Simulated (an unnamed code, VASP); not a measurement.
## InSe: VASP beside the unnamed code

```xyz
8
Lattice="4.0863 0.0000 0.0000 -2.0431 3.5388 0.0000 0.0000 0.0000 18.7098" Properties=species:S:1:pos:R:3 pbc="T T T"
In    0.0000    2.3592    3.2657
In    2.0431    1.1796   12.6206
In    0.0000    2.3592    6.0892
In    2.0431    1.1796   15.4441
Se    0.0000    2.3592   11.3481
Se    2.0431    1.1796    1.9932
Se    0.0000    2.3592   16.7166
Se    2.0431    1.1796    7.3617
```

Alike in both runs: functional PBE; k mesh 12 × 12 × 2; occupations gaussian, width 0.02 eV; no spin polarisation.

The unnamed code relaxed the structure, and its values are those at the end. VASP's run is a single point on that final structure, the one shown.

|  | VASP | unnamed code |
| --- | --- | --- |
| version | VASP 6.6.1 | unnamed code |
| potentials or method | VASP PAW PBE potentials, release 64 (In_d, Se) | scalar-relativistic, plane waves, PAW |
| plane-wave cutoff (eV) | 520 | 420 |
| valence electrons in the cell | 76 | 116 |

|  | VASP | unnamed code | unnamed code less VASP |
| --- | --- | --- | --- |
| gap on the k mesh at the Fermi level (eV) | 0.79 | 0.80 | +0.011 |
| least direct gap on the mesh (eV) | 0.79 | 0.80 | +0.011 |
| pressure (GPa) | 0.1 | 0.0 | -0.03 |
| rms of the force components (eV/Å) | 0.010 | 0.003 | -0.0061 |

The functional is the same, so the differences come from potentials, cutoffs and numerics. VASP's potentials hold 76 valence electrons a cell and the unnamed code's 116, so a difference there can come from the potentials and not from the codes.

Cost of the runs:

- unnamed code: 69 s of wall time on 1 thread of an Intel Xeon Platinum 8375C (Ice Lake), started by `dft run input.yaml --threads 1 --pin off --max-ram 2560MiB --backend cpu --events-out ev --progress --plain --runs-dir out`.

Each run was timed once on a shared host, so it is rough. The unnamed code's time covers its whole relaxation, of 2 steps. The unnamed code was a development build. These times show the scale of the cost.
